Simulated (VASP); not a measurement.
A run of VASP 6.6.1 is set up as follows.

The input INCAR:

```
SYSTEM = As3Se
  PREC = Accurate
  ENCUT = 500
  EDIFF = 1E-6
  ISMEAR = 0
  SIGMA = 0.1
  LREAL = .False.
  LASPH = .True.
  NELM = 120
  ALGO = Normal
  ISIF = 2
  LWAVE = .False.
  LCHARG = .False.
  GGA = PE
  NBANDS = 18
  GGA_COMPAT = .False.
```

KPOINTS

```
regular mesh
0
Gamma
  6 6 4
  0 0 0
```

POSCAR

```
As3Se
1.0
    5.6766171581     -1.8307642329      0.0000000000
    5.6766171581      1.8307642329      0.0000000000
   -0.0442922493      0.0000000000      4.4133060032
As Se
3 1
Direct
    0.3933636348      0.3933636348      0.5400475855
    0.6144468172      0.6144468172      0.4877610537
    0.8839231673      0.8839231673      0.9302413632
    0.1082663806      0.1082663806      0.0419499977
```

Potentials or basis: VASP PAW PBE potentials, release 64 (As, Se).

Launch:

```sh
$ cat potpaw_PBE.64/As/POTCAR potpaw_PBE.64/Se/POTCAR > POTCAR
$ mpirun -np 1 vasp_std > vasp.out
```

(1) Estimate the band gap on the k mesh.

(2) Predict the largest force.

## Answers

(1) zero (an odd number of electrons rules out a gap without spin polarisation).

(2) 0.145 eV/Å.

Caveat: an odd number of electrons without spin polarisation forces a metal; a magnetic or distorted state may lie lower.

The PBE single point behind this (4 atoms in its input) needed 2.6 min (wall time) on one MPI rank of Intel Xeon (Emerald Rapids). The host was shared, so the time is rough.
